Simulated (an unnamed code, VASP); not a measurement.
**Te: VASP beside the unnamed code**

Contents of INCAR:

```
PREC = Accurate ; ENCUT = 500
EDIFF = 1E-7 ; ISMEAR = -1
SIGMA = 0.15 ; LREAL = False
LASPH = True ; NELM = 120
ALGO = Normal ; ISIF = 3
LWAVE = False ; LCHARG = False
GGA = PE ; IVDW = 12
IBRION = 2 ; NSW = 80
EDIFFG = -0.001 ; GGA_COMPAT = False
NELMIN = 4
```

Contents of KPOINTS:

```
regular mesh
0
Gamma
  12 12 8
```

Contents of POSCAR:

```
Te
1.0
    4.3172510960      0.0000000000      0.0000000000
   -2.1586255480      3.7388491237      0.0000000000
    0.0000000000      0.0000000000      5.9706950441
Te
3
Direct
    0.2845282669      0.0000000000      0.3333333333
    0.0000000000      0.2845282669      0.6666666667
    0.7154717331      0.7154717331      0.0000000000
```

Input for the unnamed code:

```yaml
crystal:
  lattice:
    - [4.317251096, 0.0, 0.0]
    - [-2.158625548, 3.7388491237, 0.0]
    - [0.0, 0.0, 5.9706950441]
  atoms:
    - { symbol: Te, position: [0.2845282669, 0.0, 0.3333333333] }
    - { symbol: Te, position: [0.0, 0.2845282669, 0.6666666667] }
    - { symbol: Te, position: [0.7154717331, 0.7154717331, 0.0] }
basis: {}
kpoints:
  mp_grid: { grid: [12, 12, 8] }
hamiltonian:
  xc: pbe
  dispersion: d3bj
  pseudopotentials: { kind: nc }
scf:
  occupations: { method: fermi_dirac, width: 0.15 }
output:
  forces: true
  stress: true
  eigenvalues: true
relax:
  adjacent_minimum: "off"
  f_tol: 0.001
  max_steps: 60
  cell: { stress_tol: 0.01 }
```

Alike in both runs: task relaxation of cell and atoms; functional PBE; dispersion D3(BJ); k mesh 12 × 12 × 8; occupations fermi-dirac, width 0.15 eV; no spin polarisation.

```csv
,VASP,unnamed code
version,VASP 6.6.1,unnamed code
potentials or method,"VASP PAW PBE potentials, release 64 (Te)","scalar-relativistic, plane waves"
plane-wave cutoff (eV),500,1120
valence electrons in the cell,18,48
```

The unnamed code gave:

* gap on the k mesh at the Fermi level, each at its own relaxed structure (eV): 0.05
* relaxed volume (Å³/atom): 32.01
* relaxed length of the cell vector where the two differ most in proportion (Å): 4.317

Problem. What did VASP give for the same quantities?

Solution. gap on the k mesh at the Fermi level, each at its own relaxed structure (eV): 0.03; relaxed volume (Å³/atom): 31.92; relaxed length of the cell vector where the two differ most in proportion (Å): 4.311.

VASP's potentials hold 18 valence electrons a cell and the unnamed code's 48, so a difference there can come from the potentials and not from the codes.

Neither program's run includes spin-orbit coupling.

Run times:

|  | VASP | unnamed code |
| --- | --- | --- |
| wall time | not given | 8.1 min |
| run on | 1 core | 2 threads |
| processor | Intel Xeon 8259CL | Intel Xeon Platinum 8259CL (Skylake/Cascade Lake) |
| launch command | `mpirun -np 1 vasp_std > vasp.out` | `dft run input.yaml --threads 2 --pin off --max-ram 5120MiB --backend cpu --events-out ev --progress --plain --runs-dir out` |

Each time is that of a single run on a shared host, so it is rough. The unnamed code's time covers its whole relaxation, of 6 steps. The unnamed code was a development build.
